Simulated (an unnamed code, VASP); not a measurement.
## HfSiO4 in VASP and in the unnamed code

```
CELL_PARAMETERS angstrom
-3.26103 3.38475 3.06977
3.23646 -3.27812 2.92479
3.27159 3.28868 -2.95194
ATOMIC_POSITIONS crystal
Hf 0.72534 0.22621 0.48575
Hf 0.00124 0.98257 0.01644
Si 0.27295 0.77859 0.49254
Si 0.50600 0.52359 0.02331
O 0.13176 0.29406 0.77843
O 0.06525 0.73586 0.68734
O 0.49540 0.32399 0.19044
O 0.11116 0.42215 0.32110
O 0.62952 0.94307 0.68933
O 0.66899 0.84221 0.18816
O 0.21975 0.90253 0.31094
O 0.67264 0.52516 0.81620
```

Change from the starting cell: cell x1, atoms moved at random (sigma 0.1 Å) and cell strained at random (1.5 %), then relaxed without symmetry.

Alike in both runs: task relaxation of cell and atoms; functional PBE; k mesh 4 × 4 × 4; occupations gaussian, width 0.1 eV; no spin polarisation.

|  | VASP | unnamed code |
| --- | --- | --- |
| version | VASP 6.6.1 | unnamed code |
| potentials or method | VASP PAW PBE potentials, release 64 (Hf_pv, Si, O) | scalar-relativistic, plane waves, PAW |
| plane-wave cutoff (eV) | 600 | 420 |
| valence electrons in the cell | 76 | 108 |

The unnamed code gave:

| Item | Value |
| --- | --- |
| gap on the k mesh at the Fermi level, each at its own relaxed structure (eV) | 5.33 |
| relaxed volume (Å³/atom) | 11.07 |
| relaxed length of the cell vector where the two differ most in proportion (Å) | 5.579 |

Problem. Which values does VASP return?

Solution. gap on the k mesh at the Fermi level, each at its own relaxed structure (eV): 5.35; relaxed volume (Å³/atom): 10.96; relaxed length of the cell vector where the two differ most in proportion (Å): 5.559.

VASP's potentials hold 76 valence electrons a cell and the unnamed code's 108, so a difference there can come from the potentials and not from the codes.

Spin-orbit coupling is off throughout.

Time and hardware:

|  | VASP | unnamed code |
| --- | --- | --- |
| wall time | not given | 278 s |
| run on | 1 core | 1 thread |
| processor | Intel Xeon 6975P-C (Granite Rapids) | Intel Xeon at 2.7 GHz |
| launch command | `mpirun -np 1 vasp_std > vasp.out` | `dft run input.yaml --threads 1 --pin off --max-ram 2560MiB --backend cpu --events-out ev --progress --plain --runs-dir out` |

Each time is that of a single run on a host shared with other jobs, which can slow it. The unnamed code's time covers its whole relaxation, of 9 steps. The unnamed code was a development build. These times show the scale of the cost.
